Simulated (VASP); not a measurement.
# GdN (P6_3/mmc) in VASP: notebook

The runs below take GdN through single point, relaxation of cell and atoms, with PBE.

Everything below comes from runs of VASP 6.6.1. Logs are shortened: lines on timing, memory, paths and dates and some standing lists are left out, and cuts for length are marked.

**1. The cell of the first run**

The structure is hexagonal, space group P6_3/mmc (No. 194). Conventional cell: a = 3.947 Å, b = 3.947 Å, c = 4.730 Å, α = 90.00°, β = 90.00°, γ = 120.00°. Within 3.0 Å of Gd (site symmetry -6m2) lie 5 N at 2.28 to 2.36 Å. Within 3.0 Å of N (site symmetry -6m2) lie 5 Gd at 2.28 to 2.36 Å.

The cell was generated, and may not be a known phase.

**2. Single point, PBE, collinear spin, antiferromagnetic start**

The input, INCAR:

```
SYSTEM = GdN
PREC = Accurate
ENCUT = 520
EDIFF = 1E-7
ISMEAR = 0
SIGMA = 0.1
LREAL = .FALSE.
LASPH = .TRUE.
NELM = 150
ALGO = Normal
ISIF = 2
LWAVE = .FALSE.
LCHARG = .FALSE.
ISPIN = 2
MAGMOM = 7 -7 0 0
LORBIT = 11
LMAXMIX = 6
GGA = PE
NBANDS = 35
```

The input, KPOINTS:

```
regular mesh
0
G
  6 6 4
  0 0 0
```

The input, POSCAR:

```
GdN
1.0
    3.9466857900      0.0000000000      0.0000000000
   -1.9733429000      3.4179301600      0.0000000000
    0.0000000000      0.0000000000      4.7296699000
Gd N
2 2
Direct
    0.6666666700      0.3333333300      0.7500000000
    0.3333333300      0.6666666700      0.2500000000
    0.6666666700      0.3333333300      0.2500000000
    0.3333333300      0.6666666700      0.7500000000
```

Potentials or basis: VASP PAW PBE potentials, release 64 (Gd, N).

Command:

```
$ cat potpaw_PBE.64/Gd/POTCAR potpaw_PBE.64/N/POTCAR > POTCAR
$ mpirun -np 1 vasp_std > vasp.out
```

OUTCAR:

```text
SYSTEM = GdN
   PREC = Accurate
   ENCUT = 520
   EDIFF = 1E-7
   ISMEAR = 0
   LREAL = .FALSE.
   LASPH = .TRUE.
   NELM = 150
   ISIF = 2
   ISPIN = 2
   LORBIT = 11
   GGA = PE

 ion  position               nearest neighbor table
   1  0.667  0.333  0.750-   4 2.28   4 2.28   4 2.28   3 2.36   3 2.36   2 3.28   2 3.28   2 3.28
                             2 3.28   2 3.28   2 3.28
   2  0.333  0.667  0.250-   3 2.28   3 2.28   3 2.28   4 2.36   4 2.36   1 3.28   1 3.28   1 3.28
                             1 3.28   1 3.28   1 3.28
   3  0.667  0.333  0.250-   2 2.28   2 2.28   2 2.28   1 2.36   1 2.36
   4  0.333  0.667  0.750-   1 2.28   1 2.28   1 2.28   2 2.36   2 2.36

  LATTYP: Found a hexagonal cell.
 ALAT       =     3.9466857900
 C/A-ratio  =     1.1983902828

  Lattice vectors:

 A1 = (   3.9466857900,   0.0000000000,   0.0000000000)
 A2 = (  -1.9733429000,   3.4179301600,   0.0000000000)
 A3 = (   0.0000000000,   0.0000000000,   4.7296699000)

Analysis of symmetry for initial positions (statically):
=====================================================================
 Subroutine PRICEL returns:
 Original cell was already a primitive cell.

 Routine SETGRP: Setting up the symmetry group for a
 hexagonal supercell.

 Subroutine GETGRP returns: Found 24 space group operations
 (whereof 12 operations were pure point group operations)
 out of a pool of 24 trial point group operations.

The static configuration has the point symmetry D_3d.
 The point group associated with its full space group is D_6h.

Analysis of symmetry for dynamics (positions and initial velocities):
=====================================================================
 Subroutine PRICEL returns:
 Original cell was already a primitive cell.

 Routine SETGRP: Setting up the symmetry group for a
 hexagonal supercell.

 Subroutine GETGRP returns: Found 24 space group operations
 (whereof 12 operations were pure point group operations)
 out of a pool of 24 trial point group operations.

The dynamic configuration has the point symmetry D_3d.
 The point group associated with its full space group is D_6h.

Analysis of structural, dynamic, and magnetic symmetry:
=====================================================================
 Subroutine PRICEL returns:
 Original cell was already a primitive cell.

 Routine SETGRP: Setting up the symmetry group for a
 hexagonal supercell.

[... 134 lines left out ...]
   LEPSILON=     F    determine dielectric tensor
   LRPA    =     F    only Hartree local field effects (RPA)
 spin polarized calculation
 Gauss-broadening in eV      SIGMA  =   0.10
  energy-cutoff  :      520.00
  volume of cell :       63.80
 maximum number of plane-waves:      1732
 NGX is ok and might be reduce to    30

 number of electron      46.0000009 magnetization       0.0000000

 number of electron      46.0000009 magnetization      -0.0000000

 Free energy of the ion-electron system (eV)
  ---------------------------------------------------
  ext. energy  EPLUGINS =         0.00000000
  ---------------------------------------------------
  free energy    TOTEN  =       -45.58121811 eV

  energy without entropy =      -45.58120032  energy(sigma->0) =      -45.58120922

 E-fermi :   3.6106     XC(G=0): -11.1567

 val. band max:        3.4151571181   @ k =   0.0000   0.0000   0.0000
 cond. band min:       3.8215033338   @ k =   0.3333   0.3333   0.0000
 fundamental gap:      0.4063462157
 Fermi energy:         3.6106080522

 spin component 1

 k-point     1 :       0.0000    0.0000    0.0000
  band No.  band energies     occupation
      1     -39.6352      1.00000
      2     -36.5506      1.00000
      3     -17.4664      1.00000
      4     -17.1207      1.00000
      5     -17.1207      1.00000
      6     -14.9477      1.00000
[... 787 lines left out ...]
     34       9.2990      0.00000
     35      10.4702      0.00000
 Fermi energy:         3.6106080522

 spin component 2

 k-point     1 :       0.0000    0.0000    0.0000
  band No.  band energies     occupation
      1     -39.6352      1.00000
      2     -36.5506      1.00000
      3     -17.4664      1.00000
      4     -17.1207      1.00000
      5     -17.1207      1.00000
      6     -14.9477      1.00000
[... 787 lines left out ...]
     34       9.2990      0.00000
     35      10.4702      0.00000

------------------------ aborting loop because EDIFF is reached ----------------------------------------

  FORCE on cell =-STRESS in cart. coord.  units (eV):
  Direction    XX          YY          ZZ          XY          YZ          ZX
  --------------------------------------------------------------------------------------
  -------------------------------------------------------------------------------------
  Total        6.9074089      6.9074089     10.7729830     -0.0000000     -0.0000000      0.0000000
  in kB      173.4599347    173.4599352    270.5328391     -0.0000003     -0.0000000      0.0000000
  external PRESSURE =     205.8175696 kB  Pullay stress =       0.0000000 kB

 VOLUME and BASIS-vectors are now :
 -----------------------------------------------------------------------------
  energy-cutoff  :      520.00
  volume of cell :       63.80
      direct lattice vectors                 reciprocal lattice vectors
     3.946685790  0.000000000  0.000000000     0.253377151  0.146287366  0.000000000
    -1.973342900  3.417930160  0.000000000     0.000000000  0.292574732  0.000000000
     0.000000000  0.000000000  4.729669900     0.000000000  0.000000000  0.211431246

 POSITION                                       TOTAL-FORCE (eV/Angst)
 -----------------------------------------------------------------------------------
      1.97334      1.13931      3.54725         0.000000      0.000000      0.000000
     -0.00000      2.27862      1.18242        -0.000000     -0.000000      0.000000
      1.97334      1.13931      1.18242         0.000000      0.000000      0.000000
     -0.00000      2.27862      3.54725        -0.000000     -0.000000      0.000000
 -----------------------------------------------------------------------------------
    total drift:                               -0.000006      0.000003     -0.000000

  FREE ENERGIE OF THE ION-ELECTRON SYSTEM (eV)
  ---------------------------------------------------
  free  energy   TOTEN  =       -45.5812181096 eV

  energy  without entropy=      -45.5812003237  energy(sigma->0) =      -45.58120922

 total charge

# of ion       s       p       d       f       tot
--------------------------------------------------
    1        2.047   5.680   0.637   7.010  15.374
    2        2.047   5.680   0.637   7.010  15.374
    3        1.264   2.467   0.000   0.000   3.731
    4        1.264   2.467   0.000   0.000   3.731
--------------------------------------------------
tot          6.621  16.295   1.273  14.020  38.209

 magnetization (x)

# of ion       s       p       d       f       tot
--------------------------------------------------
    1       -0.002  -0.081   0.046   6.782   6.746
    2        0.002   0.081  -0.046  -6.782  -6.746
    3        0.003   0.017   0.000   0.000   0.020
    4       -0.003  -0.017   0.000   0.000  -0.020
--------------------------------------------------
tot          0.000   0.000   0.000   0.000   0.000
```

It took 7 min on 1 thread of Intel Xeon 6975P-C (Granite Rapids), shared host; peak memory 0.27 GiB.

Results:

| Item | Value |
| --- | --- |
| Free energy | -45.5812 eV |
| Pressure | 20.6 GPa |
| Band gap on the k mesh | 0.41 eV (least direct gap 0.53 eV) |
| Net moment | 0.00 μB per cell |
| Site moments | Gd +6.75, -6.75; N +0.02, -0.02 μB |
| Valence electrons inside the program's atomic spheres | Gd 15.37; N 3.73 |

Stress tensor (GPa, compression positive):
```
17.35  0.00  0.00
 0.00 17.35  0.00
 0.00  0.00 27.05
```

Caveat: the stress differs along the axes, from 17 to 27 GPa; the antiferromagnetic order is the one typed at the start, and another may lie lower; spin-orbit coupling is left out, which moves the levels of the heavy elements; semilocal functionals describe open f shells poorly, which spoils levels, moments and volumes. A k mesh can miss the band edges.

**3. Single point, PBE, collinear spin, antiferromagnetic start**

This run uses another cell than the first one, of 18.09 Å³/atom.

The input, INCAR:

```
  PREC = Accurate
  ENCUT = 520
  EDIFF = 1E-6
  ISMEAR = 0
  SIGMA = 0.1
  LREAL = F
  LASPH = T
  NELM = 150
  ALGO = Normal
  ISIF = 2
  LWAVE = F
  LCHARG = F
  ISPIN = 2
  MAGMOM = 7 -7 0 0
  LORBIT = 11
  LMAXMIX = 6
  GGA = PE
  NBANDS = 35
```

The input, KPOINTS:

```
Automatic mesh
0
Gamma
  6 6 4
```

The input, POSCAR:

```
GdN
1.0
    4.0815515830      0.0000000030      0.0000000000
   -2.0407757941      3.5347273563      0.0000000000
    0.0000000000      0.0000000000      5.0146154239
Gd N
2 2
Direct
    0.6666666667      0.3333333333      0.7500000000
    0.3333333333      0.6666666667      0.2500000000
    0.6666666667      0.3333333333      0.2500000000
    0.3333333333      0.6666666667      0.7500000000
```

Potentials or basis: VASP PAW PBE potentials, release 64 (Gd, N).

Command:

```
$ cat potpaw_PBE.64/Gd/POTCAR potpaw_PBE.64/N/POTCAR > POTCAR
$ mpirun -np 1 vasp_std > vasp.out
```

Run time: 9.9 min. Hardware: 1 thread of Intel Xeon 6975P-C (Granite Rapids), shared host; peak memory 0.29 GiB.

It converged, with:

```
Free energy                                           : -46.1105 eV
Pressure                                              : 0.1 GPa
Band gap on the k mesh                                : 0.76 eV (least direct gap 0.82 eV)
Net moment                                            : 0.00 μB per cell
Site moments                                          : Gd +6.77, -6.77; N +0.02, -0.02 μB
Valence electrons inside the program's atomic spheres : Gd 15.25; N 3.65
```

Levels at points of the mesh, in eV from the valence-band top:
Spin up:
```
           k point  band 19  band 20  band 21  band 22  band 23  band 24  band 25  band 26  band 27  band 28
(0.00, 0.00, 0.00)    -2.04    -1.70    -1.70    -0.74     0.00     1.52     2.14     2.14     2.47     2.51
(0.50, 0.00, 0.00)    -1.37    -1.01    -0.83    -0.65    -0.46     1.98     2.02     2.14     2.45     2.48
(0.00, 0.00, 0.50)    -2.23    -2.23    -2.12    -2.12    -1.92     2.06     2.34     2.34     2.35     2.35
(0.50, 0.00, 0.50)    -2.71    -1.68    -1.58    -0.93    -0.78     2.27     2.27     2.28     2.36     2.39
```
Spin down:
```csv
k point,band 21,band 22,band 23,band 24,band 25,band 26
"(0.00, 0.00, 0.00)",-1.70,-0.74,0.00,1.52,2.14,2.14
"(0.50, 0.00, 0.00)",-0.83,-0.65,-0.46,1.98,2.02,2.14
"(0.00, 0.00, 0.50)",-2.12,-2.12,-1.92,2.06,2.34,2.34
"(0.50, 0.00, 0.50)",-1.58,-0.93,-0.78,2.27,2.27,2.28
```

Caveat: the antiferromagnetic order is the one typed at the start, and another may lie lower; spin-orbit coupling is left out, which moves the levels of the heavy elements; semilocal functionals describe open f shells poorly, which spoils levels, moments and volumes.

**4. Relaxation of cell and atoms, PBE, collinear spin, antiferromagnetic start**

The input, INCAR:

```
PREC = Accurate ; ENCUT = 600
EDIFF = 1E-6 ; ISMEAR = 0
SIGMA = 0.1 ; LREAL = False
LASPH = True ; NELM = 150
ALGO = Normal ; ISIF = 3
LWAVE = False ; LCHARG = False
ISPIN = 2 ; MAGMOM = 7 -7 0 0
LORBIT = 11 ; LMAXMIX = 6
GGA = PE ; IBRION = 2
NSW = 90 ; EDIFFG = -0.04
```

The input, KPOINTS:

```
regular mesh
0
Gamma
  6 6 4
```

The input, POSCAR:

```
GdN
1.0
    3.9466857900      0.0000000000      0.0000000000
   -1.9733429000      3.4179301600      0.0000000000
    0.0000000000      0.0000000000      4.7296699000
Gd N
2 2
Direct
    0.6666666700      0.3333333300      0.7500000000
    0.3333333300      0.6666666700      0.2500000000
    0.6666666700      0.3333333300      0.2500000000
    0.3333333300      0.6666666700      0.7500000000
```

Command:

```
$ cat potpaw_PBE.64/Gd/POTCAR potpaw_PBE.64/N/POTCAR > POTCAR
$ mpirun -np 1 vasp_std > vasp.out
```

Wall time 17 min (1 thread of Intel Xeon 6975P-C (Granite Rapids), shared host); peak memory 0.3 GiB.

It converged, with:

```
Free energy                                           : -46.1093 eV
Relaxed volume                                        : 18.14 Å³/atom
Relaxed cell                                          : a = 4.086 Å, b = 4.086 Å, c = 5.020 Å, α = 90.00°, β = 90.00°, γ = 120.00°
Space group after relaxing (to 0.1 Å)                 : P6_3/mmc (No. 194)
Energy gained by relaxing                             : 130.0 meV/atom
Ionic steps                                           : 8
Pressure after relaxing                               : -0.3 GPa
Band gap on the k mesh                                : 0.76 eV (least direct gap 0.83 eV)
Net moment                                            : 0.00 μB per cell
Site moments                                          : Gd +6.77, -6.77; N +0.02, -0.02 μB
Valence electrons inside the program's atomic spheres : Gd 15.24; N 3.65
```

Stress tensor (GPa, compression positive):
```
-0.24  0.00  0.00
 0.00 -0.24  0.00
 0.00  0.00 -0.31
```

Step by step:
| step | energy change (eV) | largest force (eV/Å) | pressure (GPa) | volume (Å³) |
| --- | --- | --- | --- | --- |
| 1 | 0.0000 | 0.0000 | 20.49 | 63.80 |
| 2 | 0.0778 | 0.0000 | -13.78 | 84.50 |
| 3 | -0.5192 | 0.0000 | -0.61 | 72.79 |
| 4 | -0.5196 | 0.0000 | -0.08 | 72.53 |
| 5 | -0.5195 | 0.0000 | 0.19 | 72.35 |
| 6 | -0.5201 | 0.0000 | 0.26 | 72.28 |
| 7 | -0.5201 | 0.0000 | 0.27 | 72.25 |
| 8 | -0.5201 | 0.0000 | -0.26 | 72.56 |

Final structure:
```cif
data_structure
_symmetry_space_group_name_H-M 'P 1'
_symmetry_Int_Tables_number 1
_cell_length_a 4.0855
_cell_length_b 4.0855
_cell_length_c 5.0195
_cell_angle_alpha 90.000
_cell_angle_beta 90.000
_cell_angle_gamma 120.000
_cell_volume 72.56
loop_
_atom_site_label
_atom_site_type_symbol
_atom_site_fract_x
_atom_site_fract_y
_atom_site_fract_z
_atom_site_occupancy
Gd1 Gd 0.66667 0.33333 0.75000 1
Gd2 Gd 0.33333 0.66667 0.25000 1
N1 N 0.66667 0.33333 0.25000 1
N2 N 0.33333 0.66667 0.75000 1
```

Levels at points of the mesh, in eV from the valence-band top:
Spin up:
| k point | band 21 | band 22 | band 23 | band 24 | band 25 | band 26 |
| --- | --- | --- | --- | --- | --- | --- |
| (0.00, 0.00, 0.00) | -1.70 | -0.75 | 0.00 | 1.52 | 2.14 | 2.14 |
| (0.50, 0.00, 0.00) | -0.84 | -0.66 | -0.46 | 1.98 | 2.02 | 2.13 |
| (0.00, 0.00, 0.50) | -2.11 | -2.11 | -1.92 | 2.06 | 2.33 | 2.33 |
| (0.50, 0.00, 0.50) | -1.58 | -0.93 | -0.78 | 2.26 | 2.26 | 2.28 |
Spin down:
```
           k point  band 19  band 20  band 21  band 22  band 23  band 24  band 25  band 26  band 27
(0.00, 0.00, 0.00)    -2.03    -1.70    -1.70    -0.75     0.00     1.52     2.14     2.14     2.47
(0.50, 0.00, 0.00)    -1.37    -1.01    -0.84    -0.66    -0.46     1.98     2.02     2.13     2.44
(0.00, 0.00, 0.50)    -2.22    -2.22    -2.11    -2.11    -1.92     2.06     2.33     2.33     2.35
(0.50, 0.00, 0.50)    -2.71    -1.68    -1.58    -0.93    -0.78     2.26     2.26     2.28     2.36
```

Caveat: the antiferromagnetic order is the one typed at the start, and another may lie lower; spin-orbit coupling is left out, which moves the levels of the heavy elements; semilocal functionals describe open f shells poorly, which spoils levels, moments and volumes. A k mesh can miss the band edges.

**5. The runs side by side**

| task | cell | cutoff (eV) | gap on the mesh (eV) | pressure (GPa) | moment (μB) |
| --- | --- | --- | --- | --- | --- |
| single point | a = 3.947, b = 3.947, c = 4.730 Å, angles 90.0, 90.0, 120.0°, 4 atoms | 520 | 0.41 | 20.6 | 0.00 |
| single point | a = 4.082, b = 4.082, c = 5.015 Å, angles 90.0, 90.0, 120.0°, 4 atoms | 520 | 0.76 | 0.1 | 0.00 |
| relaxation of cell and atoms | relaxed from a = 3.947, b = 3.947, c = 4.730 Å, angles 90.0, 90.0, 120.0°, 4 atoms | 600 | 0.76 | -0.3 | 0.00 |

Alike in all rows: level PBE; potentials or basis VASP PAW PBE potentials, release 64 (Gd, N); spin collinear, antiferromagnetic start; k mesh 6 × 6 × 4; smearing gaussian 0.1 eV.

Caveats: the antiferromagnetic order is the one typed at the start, and another may lie lower; spin-orbit coupling is left out, which moves the levels of the heavy elements; semilocal functionals describe open f shells poorly, which spoils levels, moments and volumes; the stress differs along the axes, from 17 to 27 GPa (at least some runs).

Total energies depend on the potentials used, so only differences within one code and one set of settings carry meaning.
